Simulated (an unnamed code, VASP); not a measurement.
Two plane-wave programs on Os

POSCAR

```
Os
1.0
   -1.5350344423      1.5350344423      1.5350344423
    1.5350344423     -1.5350344423      1.5350344423
    1.5350344423      1.5350344423     -1.5350344423
Os
1
Direct
    0.0000000000      0.0000000000      0.0000000000
```

The input INCAR.step1:

```
SYSTEM = Os
  PREC = Accurate
  ENCUT = 600
  ISMEAR = 0
  SIGMA = 0.1
  LREAL = .FALSE.
  LASPH = .TRUE.
  NELM = 60
  GGA = PE
  ALGO = Normal
  EDIFF = 1E-4
  LWAVE = .TRUE.
  LCHARG = .FALSE.
```

The input INCAR.step2:

```
SYSTEM = Os
  PREC = Accurate
  ENCUT = 600
  EDIFF = 1E-7
  ISMEAR = 0
  SIGMA = 0.1
  LREAL = .FALSE.
  LASPH = .TRUE.
  NELM = 60
  ALGO = Normal
  ISIF = 3
  LWAVE = .FALSE.
  LCHARG = .FALSE.
  METAGGA = R2SCAN
  LMIXTAU = .TRUE.
  IBRION = 2
  NSW = 100
  EDIFFG = -0.01
  ISTART = 1
```

Contents of KPOINTS:

```
Automatic mesh
0
G
  20 20 20
  0 0 0
```

Input for the unnamed code:

```yaml
crystal:
  lattice:
    - [-1.5350344423, 1.5350344423, 1.5350344423]
    - [1.5350344423, -1.5350344423, 1.5350344423]
    - [1.5350344423, 1.5350344423, -1.5350344423]
  atoms:
    - { symbol: Os, position: [0.0, 0.0, 0.0] }
basis:
  ecutwfc: 500
kpoints:
  mp_grid: { grid: [20, 20, 20] }
hamiltonian:
  xc: r2scan
scf:
  occupations: { method: gaussian, width: 0.1 }
output:
  forces: true
  stress: true
  eigenvalues: true
relax:
  adjacent_minimum: "off"
  f_tol: 0.01
  max_steps: 80
  cell: { stress_tol: 0.05 }
```

Alike in both runs: task relaxation of cell and atoms; functional r2SCAN; k mesh 20 × 20 × 20; occupations gaussian, width 0.1 eV; no spin polarisation.

|  | VASP | unnamed code |
| --- | --- | --- |
| version | VASP 6.6.1 | unnamed code |
| potentials or method | VASP PAW PBE potentials, release 64 (Os) | scalar-relativistic, plane waves, PAW |
| plane-wave cutoff (eV) | 600 | 500 |
| valence electrons in the cell | 8 | 16 |

The unnamed code gave:

```
gap on the k mesh at the Fermi level, each at its own relaxed structure (eV)  : none
relaxed volume (Å³/atom)                                                      : 14.48
relaxed length of the cell vector where the two differ most in proportion (Å) : 2.659
```

Task: Which values does VASP return?

Result: gap on the k mesh at the Fermi level, each at its own relaxed structure (eV): none; relaxed volume (Å³/atom): 14.52; relaxed length of the cell vector where the two differ most in proportion (Å): 2.662.

VASP's potentials were made for PBE, not for r2SCAN. A gap of «none» marks a metal or a gap that the smearing closes. VASP's potentials hold 8 valence electrons a cell and the unnamed code's 16, so a difference there can come from the potentials and not from the codes.

Spin-orbit coupling is off throughout.
